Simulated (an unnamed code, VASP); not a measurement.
**Two plane-wave programs on AlGa3N4**

The input POSCAR:

```
AlGa3N4
1.0
    3.1929258782      0.0000000000      0.0000000000
    0.0000000000      3.1929258782      0.0000000000
    0.0000000000      0.0000000000      9.0066911826
Al Ga N
1 3 4
Direct
    0.5000000000      0.5000000000      0.0000000000
    0.0000000000      0.0000000000      0.7545476341
    0.0000000000      0.0000000000      0.2454523659
    0.5000000000      0.5000000000      0.5000000000
    0.5000000000      0.0000000000      0.8830153804
    0.0000000000      0.5000000000      0.1169846196
    0.5000000000      0.0000000000      0.3728708887
    0.0000000000      0.5000000000      0.6271291113
```

File INCAR.step1:

```
SYSTEM = AlGa3N4
  PREC = Accurate
  ENCUT = 520
  ISMEAR = 0
  SIGMA = 0.02
  LREAL = .False.
  LASPH = .True.
  NELM = 60
  NBANDS = 41
  GGA = PE
  ALGO = Normal
  EDIFF = 1E-4
  LWAVE = .True.
  LCHARG = .False.
```

INCAR.step2

```
SYSTEM = AlGa3N4
  PREC = Accurate
  ENCUT = 520
  EDIFF = 1E-7
  ISMEAR = 0
  SIGMA = 0.02
  LREAL = .False.
  LASPH = .True.
  NELM = 60
  ALGO = Normal
  ISIF = 2
  LWAVE = .False.
  LCHARG = .False.
  METAGGA = R2SCAN
  LMIXTAU = .True.
  NBANDS = 41
  ISTART = 1
```

The input KPOINTS:

```
regular mesh
0
Gamma
  8 8 4
  0 0 0
```

Input for the unnamed code:

```yaml
crystal:
  lattice:
    - [3.1929258782, 0.0, 0.0]
    - [0.0, 3.1929258782, 0.0]
    - [0.0, 0.0, 9.0066911826]
  atoms:
    - { symbol: Al, position: [0.5, 0.5, 0.0] }
    - { symbol: Ga, position: [0.0, 0.0, 0.7545476341] }
    - { symbol: Ga, position: [0.0, 0.0, 0.2454523659] }
    - { symbol: Ga, position: [0.5, 0.5, 0.5] }
    - { symbol: "N", position: [0.5, 0.0, 0.8830153804] }
    - { symbol: "N", position: [0.0, 0.5, 0.1169846196] }
    - { symbol: "N", position: [0.5, 0.0, 0.3728708887] }
    - { symbol: "N", position: [0.0, 0.5, 0.6271291113] }
basis:
  ecutwfc: 500
kpoints:
  mp_grid: { grid: [8, 8, 4] }
  band_path:
    path:
      - [[0.0, 0.0, 0.0], [0.0, 0.5, 0.0], [0.5, 0.5, 0.0], [0.0, 0.0, 0.0], [0.0, 0.0, 0.5], [0.0, 0.5, 0.5], [0.5, 0.5, 0.5], [0.0, 0.0, 0.5]]
      - [[0.0, 0.5, 0.0], [0.0, 0.5, 0.5]]
      - [[0.5, 0.5, 0.0], [0.5, 0.5, 0.5]]
    npoints: 14
hamiltonian:
  xc: r2scan
scf:
  occupations: { method: gaussian, width: 0.02 }
  n_extra_bands: 20
output:
  forces: true
  stress: true
  eigenvalues: true
  populations: true
  dos: { projected: true, de: 0.02, nscf_kmesh: { grid: [12, 12, 6] } }
  bader: true
  write_density: true
  write_potential: true
  elf: true
  volumetric_format: npy
```

Alike in both runs: task single point; functional r2SCAN; k mesh 8 × 8 × 4; occupations gaussian, width 0.02 eV; no spin polarisation.

```csv
,VASP,unnamed code
version,VASP 6.6.1,unnamed code
potentials or method,"VASP PAW PBE potentials, release 64 (Al, Ga_d, N), cutoff 520 eV","scalar-relativistic, plane waves, PAW"
valence electrons in the cell,62,62
```

|  | VASP | unnamed code | unnamed code less VASP |
| --- | --- | --- | --- |
| gap on the k mesh at the Fermi level (eV) | 2.49 | 2.49 | +0.001 |
| least direct gap on the mesh (eV) | 2.49 | 2.49 | +0.001 |
| pressure (GPa) | -5.2 | -5.8 | -0.58 |
| traceless stress, the component that is largest in VASP (GPa) | 0.11 | 0.04 | -0.077 |
| rms of the force components (eV/Å) | 0.007 | 0.026 | +0.0191 |

VASP's potentials were made for PBE, not for r2SCAN. Atom by atom the forces differ by 0.024 eV/Å (rms over components).

How long it took:

- unnamed code: 104 s of wall time on 1 thread of an AMD EPYC 9B45 (Zen 5), started by `dft run input.yaml --threads 1 --pin off --max-ram 2560MiB --backend cpu --events-out ev --progress --plain --runs-dir out`.

Each run was timed once on a host shared with other jobs, which can slow it. A time includes anything else that the run computed. The unnamed code was a development build.
